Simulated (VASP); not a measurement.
# Te2Mo in VASP: single point with LDA

Aim: the single point of Te2Mo with LDA.

Program: VASP 6.6.1. These are calculated values, not measurements. Logs are shortened: lines on timing, memory, paths and dates and some standing lists are left out, and cuts for length are marked.

### Step 1. The cell of the first run

The cell holds a sheet with vacuum, 3 atoms: a = 3.467 Å, b = 3.467 Å, c = 31.040 Å, α = 90.00°, β = 90.00°, γ = 120.00°.

### Step 2. Single point, LDA

INCAR

```
SYSTEM = Te2Mo
PREC     = Accurate       ! precision mode
ENCUT    = 400            ! plane-wave cutoff, eV
EDIFF    = 1E-6           ! SCF threshold, eV
ISMEAR   = 0              ! smearing method
SIGMA    = 0.03           ! smearing width, eV
LREAL    = .FALSE.        ! projectors in reciprocal space
LASPH    = .TRUE.         ! aspherical terms in the spheres
NELM     = 120            ! most SCF steps
ALGO     = Normal         ! electronic algorithm
ISIF     = 2              ! what is computed and relaxed
LWAVE    = .FALSE.        ! write WAVECAR
LCHARG   = .TRUE.         ! write CHGCAR
LDIPOL   = .TRUE.       
IDIPOL   = 3            
DIPOL    = 0.5 0.5 0.284
LELF     = .TRUE.         ! ELF
LVHAR    = .TRUE.       
LVACPOTAV= .TRUE.       
NBANDS   = 20             ! bands
GGA_COMPAT= .FALSE.      
NELMDL   = -8
```

KPOINTS

```
regular mesh
0
G
  12 12 1
  0 0 0
```

POSCAR

```
Te2Mo
1.0
    3.4669427335      0.0000000000      0.0000000000
   -1.7334713667      3.0024604807      0.0000000000
    0.0000000000      0.0000000000     31.0400000020
Te Mo
2 1
Direct
    0.6666666667      0.3333333333      0.2260078545
    0.6666666667      0.3333333333      0.3416467846
    0.3333333333      0.6666666667      0.2838273196
```

Potentials or basis: VASP PAW LDA potentials, release 64 (Te, Mo_sv).

Launch:

```console
cat potpaw_LDA.64/Te/POTCAR potpaw_LDA.64/Mo_sv/POTCAR > POTCAR
mpirun -np 1 vasp_std > vasp.out
```

OUTCAR:

```text
SYSTEM = Te2Mo
   PREC = Accurate
   ENCUT = 400
   EDIFF = 1E-6
   ISMEAR = 0
   LREAL = .FALSE.
   LASPH = .TRUE.
   NELM = 120
   ISIF = 2
   NELMDL = -8

 ion  position               nearest neighbor table
   1  0.667  0.333  0.226-   3 2.69   3 2.69   3 2.69   2 3.59
   2  0.667  0.333  0.342-   3 2.69   3 2.69   3 2.69   1 3.59
   3  0.333  0.667  0.284-   2 2.69   2 2.69   2 2.69   1 2.69   1 2.69   1 2.69

  LATTYP: Found a hexagonal cell.
 ALAT       =     3.4669427335
 C/A-ratio  =     8.9531331747

  Lattice vectors:

 A1 = (   3.4669427335,   0.0000000000,   0.0000000000)
 A2 = (  -1.7334713667,   3.0024604807,   0.0000000000)
 A3 = (   0.0000000000,   0.0000000000,  31.0400000020)

Analysis of symmetry for initial positions (statically):
=====================================================================
 Subroutine PRICEL returns:
 Original cell was already a primitive cell.

 Routine SETGRP: Setting up the symmetry group for a
 hexagonal supercell.

 Subroutine GETGRP returns: Found 12 space group operations
 (whereof  6 operations were pure point group operations)
 out of a pool of 24 trial point group operations.

The static configuration has the point symmetry C_3v.
 The point group associated with its full space group is D_3h.

Analysis of symmetry for dynamics (positions and initial velocities):
=====================================================================
 Subroutine PRICEL returns:
 Original cell was already a primitive cell.

 Routine SETGRP: Setting up the symmetry group for a
 hexagonal supercell.

 Subroutine GETGRP returns: Found 12 space group operations
 (whereof  6 operations were pure point group operations)
 out of a pool of 24 trial point group operations.

The dynamic configuration has the point symmetry C_3v.
 The point group associated with its full space group is D_3h.

 Subroutine INISYM returns: Found 12 space group operations
 (whereof  6 operations are pure point group operations),
 and found     1 'primitive' translations

----------------------------------------------------------------------------------------

                                     Primitive cell

  volume of cell :     323.1065

  direct lattice vectors                    reciprocal lattice vectors
     3.466942733  0.000000000  0.000000000     0.288438569  0.166530085  0.000000000
    -1.733471367  3.002460481  0.000000000     0.000000000  0.333060171  0.000000000
     0.000000000  0.000000000 31.040000002     0.000000000  0.000000000  0.032216495
[... 84 lines left out ...]
   IBRION =     -1    ionic relax: 0-MD 1-quasi-New 2-CG
   NFREE  =      0    steps in history (QN), initial steepest desc. (CG)
   ISIF   =      2    stress and relaxation
   ISYM   =      2    0-nonsym 1-usesym 2-fastsym
   POTIM  = 0.5000    time-step for ionic-motion
   TEBEG  =    0.0;   TEEND  =   0.0 temperature during run
   PSTRESS=    0.0 pullay stress
   NELECT =      26.0000    total number of electrons
   NUPDOWN=      -1.0000    fix difference up-down
   EMIN   =  10.00;   EMAX   =-10.00  energy-range for DOS
   EFERMI =   0.00;   METHOD = LEGACY
   ISMEAR =     0;   SIGMA  =   0.03  broadening in eV -4-tet -1-fermi 0-gaus
   EFERMI_NEDOS =   21; number of points for ismear=-14 and -15
   IALGO  =     38    algorithm
   IMIX   =      4    mixing-type and parameters
     AMIX     =   0.40;   BMIX     =  1.00
     AMIX_MAG =   1.60;   BMIX_MAG =  1.00
  volume/ion in A,a.u.               =     107.70       726.81
  Fermi-wavevector in a.u.,A,eV,Ry     =   0.706780  1.335620  6.796620  0.499538
  Thomas-Fermi vector in A             =   1.792652
   LORBIT       =      0    0 simple, 1 ext, 2 COOP (PROOUT), +10 PAW based schemes
   GGA     = CA    functional components
   LHFCALC =     F    Hartree Fock is set to
   AEXX    =    0.0000 exact exchange contribution
   IVDW    =     0    specifies the selected vdW correction
   LEPSILON=     F    determine dielectric tensor
   LRPA    =     F    only Hartree local field effects (RPA)
 non-spin polarized calculation
 Gauss-broadening in eV      SIGMA  =   0.03
  energy-cutoff  :      400.00
  volume of cell :      323.11
 maximum number of plane-waves:      5921
 NGX is ok and might be reduce to    24

 dipolmoment           0.000000      0.000000     -0.000004 electrons x Angstroem

 number of electron      26.0000002 magnetization

 dipolmoment           0.000000      0.000000      0.000002 electrons x Angstroem

 Free energy of the ion-electron system (eV)
  ---------------------------------------------------
  ext. energy  EPLUGINS =         0.00000000
  ---------------------------------------------------
  free energy    TOTEN  =       -20.47006573 eV

  energy without entropy =      -20.47006573  energy(sigma->0) =      -20.47006573

 E-fermi :  -1.8096     XC(G=0):  -2.8168

 val. band max:       -2.1489841934   @ k =   0.3333   0.3333   0.0000
 cond. band min:      -0.9092018686   @ k =   0.3333   0.3333   0.0000
 fundamental gap:      1.2397823249
 Fermi energy:        -1.8095938177

 k-point     1 :       0.0000    0.0000    0.0000
  band No.  band energies     occupation
      1     -62.3690      2.00000
      2     -36.7685      2.00000
      3     -36.5886      2.00000
      4     -36.5886      2.00000
      5     -15.0190      2.00000
      6     -14.0211      2.00000
[... 426 lines left out ...]
     19       3.1008      0.00000
     20       5.1851      0.00000

------------------------ aborting loop because EDIFF is reached ----------------------------------------

  FORCE on cell =-STRESS in cart. coord.  units (eV):
  Direction    XX          YY          ZZ          XY          YZ          ZX
  --------------------------------------------------------------------------------------
  -------------------------------------------------------------------------------------
  Total        0.0342089      0.0342089      0.1241416      0.0000000      0.0000000     -0.0000000
  in kB        0.1696304      0.1696304      0.6155769      0.0000000      0.0000000     -0.0000000
  external PRESSURE =       0.3182792 kB  Pullay stress =       0.0000000 kB

 VOLUME and BASIS-vectors are now :
 -----------------------------------------------------------------------------
  energy-cutoff  :      400.00
  volume of cell :      323.11
      direct lattice vectors                 reciprocal lattice vectors
     3.466942733  0.000000000  0.000000000     0.288438569  0.166530085  0.000000000
    -1.733471367  3.002460481  0.000000000     0.000000000  0.333060171  0.000000000
     0.000000000  0.000000000 31.040000002     0.000000000  0.000000000  0.032216495

 POSITION                                       TOTAL-FORCE (eV/Angst)
 -----------------------------------------------------------------------------------
      1.73347      1.00082      7.01528        -0.000000      0.000000     -0.059078
      1.73347      1.00082     10.60472        -0.000000      0.000000      0.059078
     -0.00000      2.00164      8.81000         0.000000     -0.000000      0.000000
 -----------------------------------------------------------------------------------
    total drift:                                0.000000     -0.000000     -0.000047

  FREE ENERGIE OF THE ION-ELECTRON SYSTEM (eV)
  ---------------------------------------------------
  free  energy   TOTEN  =       -20.4700657276 eV

  energy  without entropy=      -20.4700657276  energy(sigma->0) =      -20.47006573

 vacuum level on the upper side and lower side of the slab         3.013         3.013
```

OSZICAR:

```text
N       E                     dE             d eps       ncg     rms          rms(c)
DAV:   1     0.116286544857E+03    0.11629E+03   -0.11051E+04  1064   0.769E+02
DAV:   2    -0.127878543015E+02   -0.12907E+03   -0.12678E+03  1084   0.176E+02
DAV:   3    -0.210173988984E+02   -0.82295E+01   -0.81698E+01  1020   0.405E+01
[... 18 lines left out ...]
DAV:  22    -0.204700565180E+02   -0.10884E-04   -0.42927E-07   684   0.315E-03    0.144E-03
DAV:  23    -0.204700614158E+02   -0.48979E-05   -0.10138E-07   624   0.122E-03    0.795E-04
DAV:  24    -0.204700637085E+02   -0.22926E-05   -0.41624E-08   568   0.687E-04    0.591E-04
DAV:  25    -0.204700649564E+02   -0.12480E-05   -0.16654E-08   596   0.374E-04    0.338E-04
DAV:  26    -0.204700657276E+02   -0.77117E-06   -0.80506E-09   524   0.322E-04
   1 F= -.20470066E+02 E0= -.20470066E+02  d E =-.614270E-59
```

stdout:

```text
POSCAR found type information on POSCAR TeMo
 POSCAR found :  2 types and       3 ions
 scaLAPACK will be used
 LDA part: xc-table for (Slater(with rela. corr.)+CA(PZ))
 , standard interpolation
 POSCAR, INCAR and KPOINTS ok, starting setup
 FFT: planning ... GRIDC
 FFT: planning ... GRID_SOFT
 FFT: planning ... GRID
 WAVECAR not read
 entering main loop
 -----------------------------------------------------------------------------
|                                                                             |
|           W    W    AA    RRRRR   N    N  II  N    N   GGGG   !!!           |
|           W    W   A  A   R    R  NN   N  II  NN   N  G    G  !!!           |
|           W    W  A    A  R    R  N N  N  II  N N  N  G       !!!           |
|           W WW W  AAAAAA  RRRRR   N  N N  II  N  N N  G  GGG   !            |
|           WW  WW  A    A  R   R   N   NN  II  N   NN  G    G                |
|           W    W  A    A  R    R  N    N  II  N    N   GGGG   !!!           |
|                                                                             |
|     Did not find any points to average over, which means that no vacuum     |
|     field-free region was found. Please increase the size of  your cell     |
|     in the dimension of the dipole correction to obtain accurate            |
|     workfunction values.                                                    |
|                                                                             |
 -----------------------------------------------------------------------------
```

It took 2 min on 1 thread of Intel Xeon (Emerald Rapids), shared host; peak memory 0.3 GiB.

What came out:

| Quantity | Value |
| --- | --- |
| Free energy | -20.4701 eV |
| Largest force | 0.059 eV/Å |
| Band gap on the k mesh | 1.24 eV |

Forces in eV/Å, atoms in the order of the input:
```
Te   0.000  0.000 -0.059
Te   0.000  0.000  0.059
Mo   0.000  0.000  0.000
```

Caveat: spin-orbit coupling is left out, which moves the levels of the heavy elements.
